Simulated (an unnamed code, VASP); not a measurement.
**Two plane-wave programs on SnTe**

INCAR

```
SYSTEM = SnTe
PREC = Accurate
ENCUT = 600
EDIFF = 1E-7
ISMEAR = -1
SIGMA = 0.08
LREAL = .False.
LASPH = .True.
NELM = 80
ALGO = Normal
ISIF = 3
LWAVE = .False.
LCHARG = .False.
GGA = PE
IBRION = 2
NSW = 60
EDIFFG = -0.005
```

File KPOINTS:

```
Automatic mesh
0
Gamma
  12 12 12
  0 0 0
```

Contents of POSCAR:

```
SnTe
1.0
    0.0000000000      3.1072325060      3.1072325060
    3.1072325060      0.0000000000      3.1072325060
    3.1072325060      3.1072325060      0.0000000000
Sn Te
1 1
Direct
    0.0000000000      0.0000000000      0.0000000000
    0.2500000000      0.2500000000      0.2500000000
```

Input for the unnamed code:

```yaml
crystal:
  lattice:
    - [0.0, 3.107232506, 3.107232506]
    - [3.107232506, 0.0, 3.107232506]
    - [3.107232506, 3.107232506, 0.0]
  atoms:
    - { symbol: Sn, position: [0.0, 0.0, 0.0] }
    - { symbol: Te, position: [0.25, 0.25, 0.25] }
kpoints:
  mp_grid: { grid: [12, 12, 12] }
scf:
  occupations: { method: fermi_dirac, width: 0.08 }
hamiltonian:
  xc: pbe
  pseudopotentials: { kind: paw }
output:
  forces: true
  stress: true
  write_density: true
  write_potential: true
  elf: true
  volumetric_format: npy
relax:
  f_tol: 0.005
  max_steps: 40
  cell: {}
```

Alike in both runs: task relaxation of cell and atoms; functional PBE; k mesh 12 × 12 × 12; occupations fermi-dirac, width 0.08 eV; no spin polarisation.

|  | VASP | unnamed code |
| --- | --- | --- |
| version | VASP 6.6.1 | unnamed code |
| potentials or method | VASP PAW PBE potentials, release 64 (Sn_d, Te) | PAW with the unnamed code's default frozen-core files, scalar-relativistic |
| plane-wave cutoff (eV) | 600 | 420 |
| valence electrons in the cell | 20 | 30 |

|  | VASP | unnamed code | unnamed code less VASP |
| --- | --- | --- | --- |
| relaxed volume (Å³/atom) | 46.93 | 46.90 | -0.034 |
| relaxed length of the cell vector where the two differ most in proportion (Å) | 5.101 | 5.100 | -0.0012 |

VASP's potentials hold 20 valence electrons a cell and the unnamed code's 30, so a difference there can come from the potentials and not from the codes.

Neither program's run includes spin-orbit coupling. Noted on VASP's run: the volume moved by over 15 %.

Run times:

- unnamed code: 113 s of wall time on 1 thread of an Intel Xeon Platinum 8488C (Sapphire Rapids), started by `dft run input.yaml --threads 1 --pin off --max-ram 2048MiB --backend cpu --events-out ev --progress --plain --runs-dir out`.

Each run was timed once on a shared host, so it is rough. The unnamed code's time covers its whole relaxation, of 9 steps. The unnamed code was a development build.
